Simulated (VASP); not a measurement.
# LaH3 (I4/mmm) in VASP: notebook

Runs on LaH3. Level: PBEsol. Tasks: single point.

All numbers are computed with VASP 6.6.1; they aren't measurements. Logs are shortened: lines on timing, memory, paths and dates and some standing lists are left out, and cuts for length are marked.

**1. The cell of the first run**

It takes space group I4/mmm (No. 139, tetragonal). Conventional cell: a = 4.019 Å, b = 4.019 Å, c = 5.573 Å, α = 90.00°, β = 90.00°, γ = 90.00°. Within 3.2 Å of La (site symmetry 4/mmm) lie 14 H at 2.45 to 2.84 Å. Within 3.2 Å of H (site symmetry 4/mmm) lie 8 H at 2.45 Å and 6 La at 2.79 to 2.84 Å. H (site symmetry -4m2) has 10 H at 2.45 to 2.84 Å and 4 La at 2.45 Å within 3.2 Å.

**2. Single point, PBEsol**

File INCAR:

```
SYSTEM = LaH3
PREC     = Accurate       ! precision mode
ENCUT    = 500            ! plane-wave cutoff, eV
EDIFF    = 1E-6           ! SCF threshold, eV
ISMEAR   = -1             ! smearing method
SIGMA    = 0.1            ! smearing width, eV
LREAL    = .FALSE.        ! projectors in reciprocal space
LASPH    = .TRUE.         ! aspherical terms in the spheres
NELM     = 200            ! most SCF steps
ALGO     = Normal         ! electronic algorithm
ISIF     = 2              ! what is computed and relaxed
LWAVE    = .FALSE.        ! write WAVECAR
LCHARG   = .FALSE.        ! write CHGCAR
GGA      = PS             ! functional
NBANDS   = 15             ! bands
GGA_COMPAT= .FALSE.      
LMAXMIX  = 6              ! l up to which the mixer works
```

File KPOINTS:

```
regular mesh
0
G
  11 11 11
  0 0 0
```

File POSCAR:

```
LaH3
1.0
    0.0000000000      2.8422096000      2.7864800000
    2.8422096000      0.0000000000      2.7864800000
    2.8422096000      2.8422096000      0.0000000000
La H
1 3
Direct
    0.0000000000      0.0000000000      0.0000000000
    0.5000000000      0.5000000000      0.5000000000
    0.7500000000      0.7500000000      0.7500000000
    0.2500000000      0.2500000000      0.2500000000
```

Potentials or basis: VASP PAW PBE potentials, release 64 (La, H).

The run is started by

```
cat potpaw_PBE.64/La/POTCAR potpaw_PBE.64/H/POTCAR > POTCAR
mpirun -np 1 vasp_std > vasp.out
```

OUTCAR:

```text
SYSTEM = LaH3
   PREC = Accurate
   ENCUT = 500
   EDIFF = 1E-6
   ISMEAR = -1
   LREAL = .FALSE.
   LASPH = .TRUE.
   NELM = 200
   ISIF = 2
   GGA = PS

 ion  position               nearest neighbor table
   1  0.000  0.000  0.000-
   2  0.500  0.500  0.500-
   3  0.750  0.750  0.750-
   4  0.250  0.250  0.250-

  LATTYP: Found a body centered tetragonal cell.
 ALAT       =     4.0194913634
 C/A-ratio  =     1.3864838847

  Lattice vectors:

 A1 = (   0.0000000000,  -2.8422096000,  -2.7864800000)
 A2 = (   0.0000000000,   2.8422096000,  -2.7864800000)
 A3 = (   2.8422096000,   0.0000000000,   2.7864800000)

Analysis of symmetry for initial positions (statically):
=====================================================================
 Subroutine PRICEL returns:
 Original cell was already a primitive cell.

 Routine SETGRP: Setting up the symmetry group for a
 body centered tetragonal supercell.

 Subroutine GETGRP returns: Found 16 space group operations
 (whereof 16 operations were pure point group operations)
 out of a pool of 16 trial point group operations.

The static configuration has the point symmetry D_4h.

Analysis of symmetry for dynamics (positions and initial velocities):
=====================================================================
 Subroutine PRICEL returns:
 Original cell was already a primitive cell.

 Routine SETGRP: Setting up the symmetry group for a
 body centered tetragonal supercell.

 Subroutine GETGRP returns: Found 16 space group operations
 (whereof 16 operations were pure point group operations)
 out of a pool of 16 trial point group operations.

The dynamic configuration has the point symmetry D_4h.

 Subroutine INISYM returns: Found 16 space group operations
 (whereof 16 operations are pure point group operations),
 and found     1 'primitive' translations

----------------------------------------------------------------------------------------

                                     Primitive cell

  volume of cell :      45.0192

  direct lattice vectors                    reciprocal lattice vectors
     0.000000000  2.842209600  2.786480000    -0.175919468  0.175919468  0.179437857
     2.842209600  0.000000000  2.786480000     0.175919468 -0.175919468  0.179437857
     2.842209600  2.842209600  0.000000000     0.175919468  0.175919468 -0.179437857

  length of vectors
     3.980279664  3.980279664  4.019491363     0.306746251  0.306746251  0.306746251

  position of ions in fractional coordinates (direct lattice)
     0.000000000  0.000000000  0.000000000
     0.500000000  0.500000000  0.500000000
     0.750000000  0.750000000  0.750000000
     0.250000000  0.250000000  0.250000000

  ion indices of the primitive-cell ions
   primitive index   ion index
                 1           1
                 2           2
                 3           3
                 4           4

----------------------------------------------------------------------------------------

 KPOINTS: regular mesh

Automatic generation of k-mesh.
 Grid dimensions read from file:
 generate k-points for:   11   11   11

 Generating k-lattice:

  Cartesian coordinates                     Fractional coordinates (reciprocal lattice)
    -0.015992679  0.015992679  0.016312532     0.090909091  0.000000000  0.000000000
     0.015992679 -0.015992679  0.016312532     0.000000000  0.090909091  0.000000000
     0.015992679  0.015992679 -0.016312532     0.000000000  0.000000000  0.090909091

  Length of vectors
     0.027886023  0.027886023  0.027886023

  Shift w.r.t. Gamma in fractional coordinates (k-lattice)
     0.000000000  0.000000000  0.000000000

 Subroutine IBZKPT returns following result:
 ===========================================

 Found    126 irreducible k-points:

 Following reciprocal coordinates:
            Coordinates               Weight
  0.000000  0.000000  0.000000      1.000000
  0.090909  0.000000  0.000000      8.000000
  0.181818  0.000000  0.000000      8.000000
  0.272727  0.000000  0.000000      8.000000
  0.363636  0.000000  0.000000      8.000000
  0.454545  0.000000  0.000000      8.000000
[... 16 lines left out ...]
 -0.272727  0.181818  0.000000      8.000000
 -0.181818  0.181818  0.000000      4.000000
 [... further k-points ...]
   k-points           NKPTS =    126   k-points in BZ     NKDIM =    126   number of bands    NBANDS=     15
   number of dos      NEDOS =    301   number of ions     NIONS =      4
   total plane-waves  NPLWV =  27000
   dimension x,y,z NGX =    30 NGY =   30 NGZ =   30
   dimension x,y,z NGXF=    60 NGYF=   60 NGZF=   60
   ions per type =               1   3
   NGX,Y,Z   is equivalent  to a cutoff of  12.53, 12.53, 12.41 a.u.
   NGXF,Y,Z  is equivalent  to a cutoff of  25.06, 25.06, 24.82 a.u.
 SYSTEM =  LaH3
   PREC   = accura    normal or accurate (medium, high low for compatibility)
   ISTART =      0    job   : 0-new  1-cont  2-samecut
   ICHARG =      2    charge: 1-file 2-atom 10-const
   ISPIN  =      1    spin polarized calculation?
   LNONCOLLINEAR =      F non collinear calculations
   LSORBIT =      F    spin-orbit coupling
   LASPH  =      T    aspherical Exc in radial PAW
   ENCUT  =  500.0 eV  36.75 Ry    6.06 a.u.   7.26  7.26  7.33*2*pi/ulx,y,z
   NELM   =    200;   NELMIN=  2; NELMDL= -5     # of ELM steps
   EDIFF  = 0.1E-05   stopping-criterion for ELM
   LREAL  =      F    real-space projection
[... 7 lines left out ...]
   TEBEG  =    0.0;   TEEND  =   0.0 temperature during run
   PSTRESS=    0.0 pullay stress
   NELECT =      14.0000    total number of electrons
   NUPDOWN=      -1.0000    fix difference up-down
   EMIN   =  10.00;   EMAX   =-10.00  energy-range for DOS
   EFERMI =   0.00;   METHOD = LEGACY
   ISMEAR =    -1;   SIGMA  =   0.10  broadening in eV -4-tet -1-fermi 0-gaus
   EFERMI_NEDOS =   21; number of points for ismear=-14 and -15
   IALGO  =     38    algorithm
   IMIX   =      4    mixing-type and parameters
     AMIX     =   0.40;   BMIX     =  1.00
     AMIX_MAG =   1.60;   BMIX_MAG =  1.00
  volume/ion in A,a.u.               =      11.25        75.95
  Fermi-wavevector in a.u.,A,eV,Ry     =   1.109136  2.095963 16.737651  1.230183
  Thomas-Fermi vector in A             =   2.245672
   LORBIT       =      0    0 simple, 1 ext, 2 COOP (PROOUT), +10 PAW based schemes
   GGA     = PS    functional components
   LHFCALC =     F    Hartree Fock is set to
   AEXX    =    0.0000 exact exchange contribution
   IVDW    =     0    specifies the selected vdW correction
   LEPSILON=     F    determine dielectric tensor
   LRPA    =     F    only Hartree local field effects (RPA)
 non-spin polarized calculation
  energy-cutoff  :      500.00
  volume of cell :       45.02
 maximum number of plane-waves:      1164
 NGX is ok and might be reduce to    30

 number of electron      13.9999998 magnetization

 Free energy of the ion-electron system (eV)
  ---------------------------------------------------
  ext. energy  EPLUGINS =         0.00000000
  ---------------------------------------------------
  free energy    TOTEN  =       -17.64329846 eV

  energy without entropy =      -17.63699840  energy(sigma->0) =      -17.64014843

 E-fermi :   7.1928     XC(G=0): -10.0282

 val. band max:        7.1582553801   @ k =   0.0909   0.0909   0.0000
 cond. band min:       7.2220571347   @ k =   0.0909   0.0000   0.0000
 fundamental gap:      0.0638017547
 Fermi energy:         7.1927627252

 k-point     1 :       0.0000    0.0000    0.0000
  band No.  band energies     occupation
      1     -26.1528      2.00000
      2      -9.4318      2.00000
      3      -9.4318      2.00000
      4      -9.4249      2.00000
      5      -0.6476      2.00000
      6       4.4275      2.00000
      7       7.5036      0.08549
      8       7.5036      0.08549
      9       7.6292      0.02513
     10       7.7073      0.01159
     11       8.4736      0.00001
     12       8.4736      0.00001
     13       8.5114      0.00000
     14       9.0383      0.00000
     15       9.0390      0.00000

 k-point     2 :       0.0909    0.0000    0.0000
  band No.  band energies     occupation
      1     -26.1445      2.00000
      2      -9.5236      2.00000
      3      -9.4419      2.00000
      4      -9.4354      2.00000
      5      -0.4526      2.00000
      6       4.1307      2.00000
      7       7.2221      0.85457
      8       7.5630      0.04816
      9       7.6393      0.02274
     10       7.9478      0.00105
     11       8.4544      0.00001
     12       8.4851      0.00000
     13       8.8013      0.00000
     14       9.0347      0.00000
     15       9.0433      0.00000

 k-point     3 :       0.1818    0.0000    0.0000
  band No.  band energies     occupation
      1     -26.1218      2.00000
      2      -9.7633      2.00000
      3      -9.4688      2.00000
      4      -9.4574      2.00000
      5       0.0637      2.00000
      6       3.5894      2.00000
      7       6.4873      1.99827
      8       7.6536      0.01975
      9       7.7570      0.00706
     10       8.4245      0.00001
     11       8.4542      0.00001
     12       8.5330      0.00000
     13       9.0039      0.00000
     14       9.0259      0.00000
     15       9.0450      0.00000

 k-point     4 :       0.2727    0.0000    0.0000
  band No.  band energies     occupation
      1     -26.0919      2.00000
      2     -10.0541      2.00000
      3      -9.5037      2.00000
      4      -9.4859      2.00000
      5       0.7067      2.00000
      6       3.1825      2.00000
      7       5.8413      2.00000
      8       7.6003      0.03340
      9       7.7417      0.00823
     10       8.4582      0.00001
     11       8.4751      0.00001
     12       8.8079      0.00000
     13       8.9650      0.00000
     14       8.9952      0.00000
     15       9.0487      0.00000
[... 307 lines left out ...]
 k-point    22 :      -0.3636    0.1818    0.0000
  band No.  band energies     occupation
      1     -26.0376      2.00000
      2     -10.3054      2.00000
      3      -9.7712      2.00000
      4      -9.5784      2.00000
      5       1.8731      2.00000
      6       2.9971      2.00000
      7       4.0059      2.00000
      8       7.7769      0.00580
      9       8.4124      0.00001
     10       8.4691      0.00001
     11       8.6261      0.00000
     12       8.8961      0.00000
     13       8.9294      0.00000
     14       8.9423      0.00000
     15       9.2024      0.00000

 k-point    23 :      -0.2727    0.1818    0.0000
  band No.  band energies     occupation
      1     -26.0568      2.00000
      2     -10.1736      2.00000
      3      -9.7422      2.00000
      4      -9.5356      2.00000
      5       1.5638      2.00000
      6       2.9676      2.00000
      7       4.3100      2.00000
      8       7.8651      0.00240
      9       8.2964      0.00003
     10       8.4724      0.00001
     11       8.6666      0.00000
     12       8.8647      0.00000
     13       8.9276      0.00000
     14       8.9522      0.00000
     15       9.2526      0.00000

 k-point    24 :      -0.1818    0.1818    0.0000
  band No.  band energies     occupation
      1     -26.0826      2.00000
      2     -10.0134      2.00000
      3      -9.6530      2.00000
      4      -9.4952      2.00000
      5       0.9836      2.00000
      6       3.0822      2.00000
      7       4.9737      2.00000
      8       8.0211      0.00051
      9       8.0438      0.00040
     10       8.4745      0.00001
     11       8.6122      0.00000
     12       8.8004      0.00000
     13       8.9480      0.00000
     14       8.9598      0.00000
     15       9.3591      0.00000

 [... further k-points ...]

------------------------ aborting loop because EDIFF is reached ----------------------------------------

  FORCE on cell =-STRESS in cart. coord.  units (eV):
  Direction    XX          YY          ZZ          XY          YZ          ZX
  --------------------------------------------------------------------------------------
  -------------------------------------------------------------------------------------
  Total       -1.7039921     -1.7039921     -1.6347186      0.0000000     -0.0000000      0.0000000
  in kB      -60.6429112    -60.6429112    -58.1775538      0.0000000     -0.0000000      0.0000000
  external PRESSURE =     -59.8211254 kB  Pullay stress =       0.0000000 kB

 VOLUME and BASIS-vectors are now :
 -----------------------------------------------------------------------------
  energy-cutoff  :      500.00
  volume of cell :       45.02
      direct lattice vectors                 reciprocal lattice vectors
     0.000000000  2.842209600  2.786480000    -0.175919468  0.175919468  0.179437857
     2.842209600  0.000000000  2.786480000     0.175919468 -0.175919468  0.179437857
     2.842209600  2.842209600  0.000000000     0.175919468  0.175919468 -0.179437857

 POSITION                                       TOTAL-FORCE (eV/Angst)
 -----------------------------------------------------------------------------------
      0.00000      0.00000      0.00000        -0.000000      0.000000      0.000000
      2.84221      2.84221      2.78648        -0.000000      0.000000      0.000000
      4.26331      4.26331      4.17972         0.000000      0.000000      0.000000
      1.42110      1.42110      1.39324        -0.000000     -0.000000      0.000000
 -----------------------------------------------------------------------------------
    total drift:                                0.000000     -0.000000     -0.000000

  FREE ENERGIE OF THE ION-ELECTRON SYSTEM (eV)
  ---------------------------------------------------
  free  energy   TOTEN  =       -17.6432984570 eV

  energy  without entropy=      -17.6369984036  energy(sigma->0) =      -17.64014843
```

Run time: 2.1 min. Hardware: 1 thread of Intel Xeon 8481C, shared host; peak memory 0.25 GiB.

What came out:

```
Free energy            : -17.6433 eV
Pressure               : -6.0 GPa
Band gap on the k mesh : zero (bands 7 and 8 overlap by 0.17 eV)
```

Stress tensor (GPa, compression positive):
```
-6.06  0.00  0.00
 0.00 -6.06  0.00
 0.00  0.00 -5.82
```

Caveat: the cell stands under tension; the PAW data sets were made with another functional, which shifts forces and pressure a little; spin-orbit coupling is left out, which moves the levels of the heavy elements.

**3. Single point, PBEsol**

This run uses another cell than the first one, of 10.60 Å³/atom.

File INCAR:

```
ALGO = Normal
EDIFF = 1E-6
ENCUT = 500
GGA = PS
GGA_COMPAT = False
ISIF = 2
ISMEAR = -1
LASPH = True
LCHARG = False
LMAXMIX = 6
LREAL = False
LWAVE = False
NBANDS = 15
NELM = 200
PREC = Accurate
SIGMA = 0.1
```

File KPOINTS:

```
k-points
0
Gamma
  11 11 11
```

File POSCAR:

```
LaH3
1.0
    0.0000000000      2.7586152000      2.7864800000
    2.7586152000      0.0000000000      2.7864800000
    2.7586152000      2.7586152000      0.0000000000
La H
1 3
Direct
    0.0000000000      0.0000000000      0.0000000000
    0.5000000000      0.5000000000      0.5000000000
    0.7500000000      0.7500000000      0.7500000000
    0.2500000000      0.2500000000      0.2500000000
```

Potentials or basis: VASP PAW PBE potentials, release 64 (La, H).

The run is started by

```
cat potpaw_PBE.64/La/POTCAR potpaw_PBE.64/H/POTCAR > POTCAR
mpirun -np 1 vasp_std > vasp.out
```

It took 1.7 min on 1 thread of Intel Xeon 8481C, shared host; peak memory 0.24 GiB.

Results (log left out):

```yaml
Free_energy: -17.7060 eV
Pressure: -1.8 GPa
Band_gap_on_the_k_mesh: zero (bands 7 and 8 overlap by 0.15 eV)
```

Stress tensor (GPa, compression positive):
```
-1.77  0.00  0.00
 0.00 -1.77  0.00
 0.00  0.00 -1.87
```

Levels at points of the mesh, in eV from the Fermi level:
| k point | band 5 | band 6 | band 7 | band 8 | band 9 | band 10 |
| --- | --- | --- | --- | --- | --- | --- |
| (0.00, 0.00, 0.00) | -8.05 | -2.90 | 0.28 | 0.35 | 0.35 | 0.61 |

Caveat: the PAW data sets were made with another functional, which shifts forces and pressure a little; spin-orbit coupling is left out, which moves the levels of the heavy elements.

**4. Single point, PBEsol**

This run uses another cell than the first one, of 10.18 Å³/atom.

File INCAR:

```
SYSTEM = LaH3
ALGO = Normal
EDIFF = 1E-6
ENCUT = 500
GGA = PS
GGA_COMPAT = .False.
ISIF = 2
ISMEAR = -1
LASPH = .True.
LCHARG = .True.
LELF = .True.
LMAXMIX = 6
LREAL = .False.
LVHAR = .True.
LWAVE = .False.
NBANDS = 15
NELM = 200
PREC = Accurate
SIGMA = 0.1
```

File KPOINTS:

```
k-points
0
Gamma
  11 11 11
  0 0 0
```

File POSCAR:

```
LaH3
1.0
    0.0000000000      2.7028856000      2.7864800000
    2.7028856000      0.0000000000      2.7864800000
    2.7028856000      2.7028856000      0.0000000000
La H
1 3
Direct
    0.0000000000      0.0000000000      0.0000000000
    0.5000000000      0.5000000000      0.5000000000
    0.7500000000      0.7500000000      0.7500000000
    0.2500000000      0.2500000000      0.2500000000
```

The run is started by

```
cat potpaw_PBE.64/La/POTCAR potpaw_PBE.64/H/POTCAR > POTCAR
mpirun -np 1 vasp_std > vasp.out
```

Wall time 2.2 min (1 thread of Intel Xeon (Emerald Rapids), shared host); peak memory 0.23 GiB.

The run converged. Its results:

```
Free energy            : -17.7046 eV
Pressure               : 1.7 GPa
Band gap on the k mesh : zero (bands 7 and 8 overlap by 0.16 eV)
```

Stress tensor (GPa, compression positive):
```
1.79 0.00 0.00
0.00 1.79 0.00
0.00 0.00 1.47
```

Levels at points of the mesh, in eV from the Fermi level:
| k point | band 4 | band 5 | band 6 | band 7 | band 8 | band 9 | band 10 | band 11 |
| --- | --- | --- | --- | --- | --- | --- | --- | --- |
| (0.00, 0.00, 0.00) | -16.26 | -8.13 | -2.94 | 0.22 | 0.44 | 0.44 | 0.63 | 1.51 |

Caveat: the PAW data sets were made with another functional, which shifts forces and pressure a little; spin-orbit coupling is left out, which moves the levels of the heavy elements.

**5. Summary**

```tsv
cell	gap on the mesh (eV)	pressure (GPa)
a = 3.980, b = 3.980, c = 4.019 Å, angles 59.7, 59.7, 60.7°, 4 atoms	none	-6.0
a = 3.921, b = 3.921, c = 3.901 Å, angles 60.2, 60.2, 59.7°, 4 atoms	none	-1.8
a = 3.882, b = 3.882, c = 3.822 Å, angles 60.5, 60.5, 59.0°, 4 atoms	none	1.7
```

Alike in all rows: task single point; level PBEsol; potentials or basis VASP PAW PBE potentials, release 64 (La, H); no spin polarisation; k mesh 11 × 11 × 11; cutoff (eV) 500; smearing fermi-dirac 0.1 eV.

Caveats: the PAW data sets were made with another functional, which shifts forces and pressure a little; spin-orbit coupling is left out, which moves the levels of the heavy elements; the cell stands under tension (at least some runs).

Absolute energies hang on the potentials; compare differences alone.

The gap in the log of VASP goes by the Fermi energy; the results here count the filled bands.